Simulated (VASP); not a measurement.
Runs of VASP 6.6.1 on YSn3. The structure is that of space group Pm-3m (No. 221), or close to it. The cells are those of the table. 

```csv
task,cell,gap on the mesh (eV),pressure (GPa)
single point,"a = 4.758 Å, 4 atoms",none,(a)
electric field gradients,"a = 4.603 Å, 4 atoms",none,1.8
single point,"a = 4.666 Å, angles 88.8°, 4 atoms",none,-0.8
single point,"a = 4.650 Å, 4 atoms",none,-0.3
single point,"a = 4.666 Å, angles 90.6°, 4 atoms",none,(b)
```

Alike in all rows: level PBEsol; potentials or basis VASP PAW PBE potentials, release 64 (Y_sv, Sn_d); no spin polarisation; k mesh 8 × 8 × 8; cutoff (eV) 520; smearing fermi-dirac 0.05 eV.

Task: Fill in the values left out.

Result: (a) -4.0; (b) -0.9.

Caveats: the PAW data sets were made with another functional, which shifts forces and pressure a little; spin-orbit coupling is left out, which moves the levels of the heavy elements; the cell stands under tension (at least some runs).

A k mesh can miss the band edges, and the runs leave out spin-orbit coupling on Sn, Y.

A gap of «none» marks levels without a gap at the run's occupations.

Timing: 5 timed runs behind this (inputs of 4 atoms) needed 64 to 86 s of wall time each (median 81 s), on one MPI rank of Intel Xeon 6975P-C (Granite Rapids) or Intel Xeon 8481C. Launch command: `mpirun -np 1 vasp_std > vasp.out`. The hosts were shared, so the times are rough.
